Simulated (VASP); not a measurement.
# CaBr (P1) in VASP: single point with PBE

Aim: the single point of CaBr with PBE.

All numbers are computed with VASP 6.6.1; they aren't measurements. Logs are shortened: lines on timing, memory, paths and dates and some standing lists are left out, and cuts for length are marked.

### Step 1. The cell of the first run

The typed cell holds 2 atoms: a = 3.917 Å, b = 3.917 Å, c = 4.341 Å, α = 90.00°, β = 90.00°, γ = 120.00°.

### Step 2. Single point, PBE

Input file INCAR:

```
  ALGO = Normal
  EDIFF = 1E-6
  ENCUT = 500
  GGA = PE
  GGA_COMPAT = F
  ISIF = 2
  ISMEAR = 0
  LASPH = T
  LCHARG = T
  LELF = T
  LREAL = F
  LVHAR = T
  LWAVE = F
  NBANDS = 16
  NELM = 120
  PREC = Accurate
  SIGMA = 0.1
```

Input file KPOINTS:

```
k-points
0
Gamma
  2 2 2
```

Input file POSCAR:

```
CaBr
1.0
    3.9170223818      0.0000000000      0.0000000000
   -1.9585111909      3.3922408898      0.0000000000
    0.0000000000      0.0000000000      4.3410340000
Ca Br
1 1
Direct
   -0.0109502039      0.1294159177     -0.0225469646
    0.3554755178      0.7231197131      0.4848286561
```

Potentials or basis: VASP PAW PBE potentials, release 64 (Ca_sv, Br).

Command:

```console
$ cat potpaw_PBE.64/Ca_sv/POTCAR potpaw_PBE.64/Br/POTCAR > POTCAR
$ mpirun -np 1 vasp_std > vasp.out
```

OUTCAR:

```text
EDIFF = 1E-6
   ENCUT = 500
   GGA = PE
   ISIF = 2
   ISMEAR = 0
   LASPH = T
   LREAL = F
   NELM = 120
   PREC = Accurate

 ion  position               nearest neighbor table
   1  0.989  0.129  0.977-   2 2.95
   2  0.355  0.723  0.485-   1 2.95

  LATTYP: Found a hexagonal cell.
 ALAT       =     3.9170223818
 C/A-ratio  =     1.1082484543

  Lattice vectors:

 A1 = (   3.9170223818,   0.0000000000,   0.0000000000)
 A2 = (  -1.9585111909,   3.3922408898,   0.0000000000)
 A3 = (   0.0000000000,   0.0000000000,   4.3410340000)

Analysis of symmetry for initial positions (statically):
=====================================================================
 Subroutine PRICEL returns:
 Original cell was already a primitive cell.

 Routine SETGRP: Setting up the symmetry group for a
 hexagonal supercell.

 Subroutine GETGRP returns: Found  1 space group operations
 (whereof  1 operations were pure point group operations)
 out of a pool of 24 trial point group operations.

The static configuration has the point symmetry C_1 .

Analysis of symmetry for dynamics (positions and initial velocities):
=====================================================================
 Subroutine PRICEL returns:
 Original cell was already a primitive cell.

 Routine SETGRP: Setting up the symmetry group for a
 hexagonal supercell.

 Subroutine GETGRP returns: Found  1 space group operations
 (whereof  1 operations were pure point group operations)
 out of a pool of 24 trial point group operations.

The dynamic configuration has the point symmetry C_1 .

 Subroutine INISYM returns: Found  1 space group operations
 (whereof  1 operations are pure point group operations),
 and found     1 'primitive' translations

----------------------------------------------------------------------------------------

                                     Primitive cell

  volume of cell :      57.6814

  direct lattice vectors                    reciprocal lattice vectors
     3.917022382  0.000000000  0.000000000     0.255295963  0.147395193  0.000000000
    -1.958511191  3.392240890  0.000000000     0.000000000  0.294790386  0.000000000
     0.000000000  0.000000000  4.341034000     0.000000000  0.000000000  0.230359864

  length of vectors
     3.917022382  3.917022382  4.341034000     0.294790386  0.294790386  0.230359864

  position of ions in fractional coordinates (direct lattice)
     0.989049796  0.129415918  0.977453035
     0.355475518  0.723119713  0.484828656

  ion indices of the primitive-cell ions
   primitive index   ion index
                 1           1
                 2           2

----------------------------------------------------------------------------------------

 KPOINTS: k-points

Automatic generation of k-mesh.
 Grid dimensions read from file:
 generate k-points for:    2    2    2

 Generating k-lattice:

  Cartesian coordinates                     Fractional coordinates (reciprocal lattice)
     0.127647981  0.073697596  0.000000000     0.500000000  0.000000000  0.000000000
     0.000000000  0.147395193  0.000000000     0.000000000  0.500000000  0.000000000
     0.000000000  0.000000000  0.115179932     0.000000000  0.000000000  0.500000000

  Length of vectors
     0.147395193  0.147395193  0.115179932

  Shift w.r.t. Gamma in fractional coordinates (k-lattice)
     0.000000000  0.000000000  0.000000000

 Subroutine IBZKPT returns following result:
 ===========================================

 Found      8 irreducible k-points:

 Following reciprocal coordinates:
            Coordinates               Weight
  0.000000  0.000000  0.000000      1.000000
  0.500000  0.000000  0.000000      1.000000
  0.000000  0.500000  0.000000      1.000000
  0.500000  0.500000  0.000000      1.000000
  0.000000  0.000000  0.500000      1.000000
  0.500000  0.000000  0.500000      1.000000
  0.000000  0.500000  0.500000      1.000000
  0.500000  0.500000  0.500000      1.000000
   k-points           NKPTS =      8   k-points in BZ     NKDIM =      8   number of bands    NBANDS=     16
   number of dos      NEDOS =    301   number of ions     NIONS =      2
   total plane-waves  NPLWV =  28800
   dimension x,y,z NGX =    30 NGY =   30 NGZ =   32
   dimension x,y,z NGXF=    60 NGYF=   60 NGZF=   64
   ions per type =               1   1
   NGX,Y,Z   is equivalent  to a cutoff of  12.73, 12.73, 12.25 a.u.
   NGXF,Y,Z  is equivalent  to a cutoff of  25.47, 25.47, 24.51 a.u.
 SYSTEM =  unknown system
   PREC   = accura    normal or accurate (medium, high low for compatibility)
   ISTART =      0    job   : 0-new  1-cont  2-samecut
   ICHARG =      2    charge: 1-file 2-atom 10-const
   ISPIN  =      1    spin polarized calculation?
   LNONCOLLINEAR =      F non collinear calculations
   LSORBIT =      F    spin-orbit coupling
   LASPH  =      T    aspherical Exc in radial PAW
   ENCUT  =  500.0 eV  36.75 Ry    6.06 a.u.   7.14  7.14  7.91*2*pi/ulx,y,z
   NELM   =    120;   NELMIN=  2; NELMDL= -5     # of ELM steps
   EDIFF  = 0.1E-05   stopping-criterion for ELM
   LREAL  =      F    real-space projection
   EDIFFG = 0.1E-04   stopping-criterion for IOM
   NSW    =      0    number of steps for IOM
   IBRION =     -1    ionic relax: 0-MD 1-quasi-New 2-CG
   NFREE  =      0    steps in history (QN), initial steepest desc. (CG)
   ISIF   =      2    stress and relaxation
   ISYM   =      2    0-nonsym 1-usesym 2-fastsym
   POTIM  = 0.5000    time-step for ionic-motion
   TEBEG  =    0.0;   TEEND  =   0.0 temperature during run
   PSTRESS=    0.0 pullay stress
   NELECT =      17.0000    total number of electrons
   NUPDOWN=      -1.0000    fix difference up-down
   EMIN   =  10.00;   EMAX   =-10.00  energy-range for DOS
   EFERMI =   0.00;   METHOD = LEGACY
   ISMEAR =     0;   SIGMA  =   0.10  broadening in eV -4-tet -1-fermi 0-gaus
   EFERMI_NEDOS =   21; number of points for ismear=-14 and -15
   IALGO  =     38    algorithm
   IMIX   =      4    mixing-type and parameters
     AMIX     =   0.40;   BMIX     =  1.00
     AMIX_MAG =   1.60;   BMIX_MAG =  1.00
  volume/ion in A,a.u.               =      28.84       194.63
  Fermi-wavevector in a.u.,A,eV,Ry     =   1.089463  2.058787 16.149159  1.186930
  Thomas-Fermi vector in A             =   2.225667
   LORBIT       =      0    0 simple, 1 ext, 2 COOP (PROOUT), +10 PAW based schemes
   GGA     = PE    functional components
   LHFCALC =     F    Hartree Fock is set to
   AEXX    =    0.0000 exact exchange contribution
   IVDW    =     0    specifies the selected vdW correction
   LEPSILON=     F    determine dielectric tensor
   LRPA    =     F    only Hartree local field effects (RPA)
 non-spin polarized calculation
 Gauss-broadening in eV      SIGMA  =   0.10
  energy-cutoff  :      500.00
  volume of cell :       57.68
 maximum number of plane-waves:      1488
 NGX is ok and might be reduce to    30
   NGX = 15   NGY = 15   NGZ = 15

 number of electron      17.0000000 magnetization

 Free energy of the ion-electron system (eV)
  ---------------------------------------------------
  ext. energy  EPLUGINS =         0.00000000
  ---------------------------------------------------
  free energy    TOTEN  =        -6.03533160 eV

  energy without entropy =       -6.02297016  energy(sigma->0) =       -6.02915088

 E-fermi :   4.4942     XC(G=0):  -8.7763

 val. band max:        4.4479883381   @ k =   0.5000   0.5000   0.5000
 cond. band min:       4.5484848716   @ k =   0.5000   0.5000   0.0000
 fundamental gap:      0.1004965335
 Fermi energy:         4.4941782825

 k-point     1 :       0.0000    0.0000    0.0000
  band No.  band energies     occupation
      1     -37.8576      2.00000
      2     -18.9616      2.00000
      3     -18.7886      2.00000
      4     -18.7761      2.00000
      5     -12.8745      2.00000
      6      -0.8635      2.00000
[... 8 lines left out ...]
     15      10.3670      0.00000
     16      11.4676      0.00000

 k-point     2 :       0.5000    0.0000    0.0000
  band No.  band energies     occupation
      1     -37.8480      2.00000
      2     -18.9406      2.00000
      3     -18.9122      2.00000
      4     -18.8155      2.00000
      5     -12.4795      2.00000
      6      -2.2502      2.00000
[... 8 lines left out ...]
     15       9.0777      0.00000
     16      10.7606      0.00000

 k-point     3 :       0.0000    0.5000    0.0000
  band No.  band energies     occupation
      1     -37.8479      2.00000
      2     -18.9400      2.00000
      3     -18.9173      2.00000
      4     -18.8130      2.00000
      5     -12.4716      2.00000
      6      -2.2927      2.00000
[... 8 lines left out ...]
     15       9.1690      0.00000
     16      10.5161      0.00000

 k-point     4 :       0.5000    0.5000    0.0000
  band No.  band energies     occupation
      1     -37.8483      2.00000
      2     -18.9441      2.00000
      3     -18.9069      2.00000
      4     -18.8032      2.00000
      5     -12.5356      2.00000
      6      -2.0200      2.00000
[... 8 lines left out ...]
     15       9.1073      0.00000
     16      11.7895      0.00000

 k-point     5 :       0.0000    0.0000    0.5000
  band No.  band energies     occupation
      1     -37.8561      2.00000
      2     -19.0276      2.00000
      3     -18.7857      2.00000
      4     -18.7716      2.00000
      5     -12.6669      2.00000
      6      -2.4195      2.00000
[... 8 lines left out ...]
     15       8.6936      0.00000
     16      12.4335      0.00000

 k-point     6 :       0.5000    0.0000    0.5000
  band No.  band energies     occupation
      1     -37.8467      2.00000
      2     -18.9765      2.00000
      3     -18.8909      2.00000
      4     -18.8101      2.00000
      5     -12.5011      2.00000
      6      -1.8053      2.00000
[... 8 lines left out ...]
     15       9.2908      0.00000
     16       9.9759      0.00000

 k-point     7 :       0.0000    0.5000    0.5000
  band No.  band energies     occupation
      1     -37.8466      2.00000
      2     -18.9740      2.00000
      3     -18.8937      2.00000
      4     -18.8084      2.00000
      5     -12.5101      2.00000
      6      -1.8135      2.00000
[... 8 lines left out ...]
     15       9.2020      0.00000
     16       9.7896      0.00000

 k-point     8 :       0.5000    0.5000    0.5000
  band No.  band energies     occupation
      1     -37.8469      2.00000
      2     -18.9912      2.00000
      3     -18.8956      2.00000
      4     -18.7979      2.00000
      5     -12.4416      2.00000
      6      -1.7536      2.00000
[... 8 lines left out ...]
     15       8.9265      0.00000
     16      10.4504      0.00000

------------------------ aborting loop because EDIFF is reached ----------------------------------------

  FORCE on cell =-STRESS in cart. coord.  units (eV):
  Direction    XX          YY          ZZ          XY          YZ          ZX
  --------------------------------------------------------------------------------------
  -------------------------------------------------------------------------------------
  Total        0.7320205      1.0799679      0.2196687      0.1970341     -0.0651049      0.0425678
  in kB       20.3328320     29.9975305      6.1015878      5.4728815     -1.8083735      1.1823771
  external PRESSURE =      18.8106501 kB  Pullay stress =       0.0000000 kB

 VOLUME and BASIS-vectors are now :
 -----------------------------------------------------------------------------
  energy-cutoff  :      500.00
  volume of cell :       57.68
      direct lattice vectors                 reciprocal lattice vectors
     3.917022382  0.000000000  0.000000000     0.255295963  0.147395193  0.000000000
    -1.958511191  3.392240890  0.000000000     0.000000000  0.294790386  0.000000000
     0.000000000  0.000000000  4.341034000     0.000000000  0.000000000  0.230359864

 POSITION                                       TOTAL-FORCE (eV/Angst)
 -----------------------------------------------------------------------------------
      3.62067      0.43901      4.24316         0.078080     -0.230640      0.065240
     -0.02383      2.45300      2.10466        -0.078080      0.230640     -0.065240
 -----------------------------------------------------------------------------------
    total drift:                                0.000062     -0.000182      0.000083

  FREE ENERGIE OF THE ION-ELECTRON SYSTEM (eV)
  ---------------------------------------------------
  free  energy   TOTEN  =        -6.0353316000 eV

  energy  without entropy=       -6.0229701555  energy(sigma->0) =       -6.02915088
```

Wall time 4.5 s (1 thread of AMD EPYC 9R45 (Zen 5), shared host); peak memory 0.14 GiB.

Results:

```yaml
Free_energy: -6.0353 eV
Pressure: 1.9 GPa
Largest_force: 0.252 eV/Å
Band_gap_on_the_k_mesh: zero (an odd number of electrons rules out a gap without spin polarisation)
```

Forces in eV/Å, atoms in the order of the input:
```
Ca   0.078 -0.231  0.065
Br  -0.078  0.231 -0.065
```

Caveat: the k points lie up to 0.93 Å⁻¹ apart, too coarse for converged energies and pressures of a metal; an odd number of electrons without spin polarisation forces a metal; a magnetic or distorted state may lie lower.
